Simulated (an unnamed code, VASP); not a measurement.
## One calculation of B3Pd, two programs

```
CELL_PARAMETERS angstrom
-1.63155 1.63155 3.29161
1.63155 -1.63155 3.29161
1.63155 1.63155 -3.29161
ATOMIC_POSITIONS crystal
B 0.75000 0.25000 0.50000
B 0.25000 0.75000 0.50000
B 0.50000 0.50000 0.00000
Pd 0.00000 0.00000 0.00000
```

Change from the starting cell: species swapped into the Cd3Pd type (I4/mmm, No. 139).

Alike in both runs: functional PBE; k mesh 9 × 9 × 9; occupations gaussian, width 0.2 eV; no spin polarisation.

The unnamed code relaxed the structure, and its values are those at the end. VASP's run is a single point on that final structure, the one shown.

```csv
,VASP,unnamed code
version,VASP 6.6.1,unnamed code
potentials or method,"VASP PAW PBE potentials, release 64 (B, Pd)","scalar-relativistic, plane waves, PAW"
plane-wave cutoff (eV),500,420
valence electrons in the cell,19,27
```

VASP gave:

```
gap on the k mesh at the Fermi level (eV) : none
pressure (GPa)                            : 0.2
```

Task: Which values does the unnamed code return?

Result: gap on the k mesh at the Fermi level (eV): none; pressure (GPa): 0.1.

A gap of «none» marks a metal or a gap that the smearing closes. VASP's potentials hold 19 valence electrons a cell and the unnamed code's 27, so a difference there can come from the potentials and not from the codes.

Run times:

|  | unnamed code | VASP |
| --- | --- | --- |
| wall time | 17 s | not given |
| run on | 1 thread | 1 core |
| processor | Arm Neoverse V2 | Intel Xeon 8259CL |
| launch command | `dft run input.yaml --threads 1 --pin off --max-ram 2560MiB --backend cpu --events-out ev --progress --plain --runs-dir out` | `mpirun -np 1 vasp_std > vasp.out` |

Each time is that of a single run on a host shared with other jobs, which can slow it. The unnamed code's time covers its whole relaxation, of 6 steps. The unnamed code was a development build. These times show the scale of the cost.
